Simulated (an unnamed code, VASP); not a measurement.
# Two plane-wave programs on TiO2

```
Ti O
1.0
    -1.92921    1.92921    4.85060
     1.92921   -1.92921    4.85060
     1.92921    1.92921   -4.85060
Ti O
2 4
Direct
  0.00000 0.00000 0.00000
  0.75000 0.25000 0.50000
  0.20635 0.20635 0.00000
  0.95635 0.45635 0.50000
  0.54365 0.04365 0.50000
  0.79365 0.79365 0.00000
```

Change from the starting cell: volume scaled by 1.06, ions relaxed.

Alike in both runs: functional PBE; k mesh 11 × 11 × 11; occupations fermi-dirac, width 0.02 eV; no spin polarisation.

The unnamed code relaxed the structure, and its values are those at the end. VASP's run is a single point on that final structure, the one shown.

|  | VASP | unnamed code |
| --- | --- | --- |
| version | VASP 6.6.1 | unnamed code |
| potentials or method | VASP PAW PBE potentials, release 64 (Ti_sv, O) | plane-wave PAW, scalar-relativistic |
| plane-wave cutoff (eV) | 520 | 420 |
| valence electrons in the cell | 48 | 48 |

The unnamed code gave:

- gap on the k mesh at the Fermi level (eV): 2.05
- pressure (GPa): -5.8
- rms of the force components (eV/Å): 0.002

Task: Which values does VASP return?

Result: gap on the k mesh at the Fermi level (eV): 2.03; pressure (GPa): -5.2; rms of the force components (eV/Å): 0.013.

The unnamed code's warnings: stress scf threshold loose.

Cost of the runs:

- unnamed code: 45 s of wall time on 1 thread of an Arm Neoverse V1, started by `dft run input.yaml --threads 1 --pin off --max-ram 3072MiB --backend cpu --events-out ev --progress --plain --runs-dir out`.

Each time is that of a single run on a shared host, so it is rough. The unnamed code's time covers its whole relaxation, of 4 steps. The unnamed code was a development build.
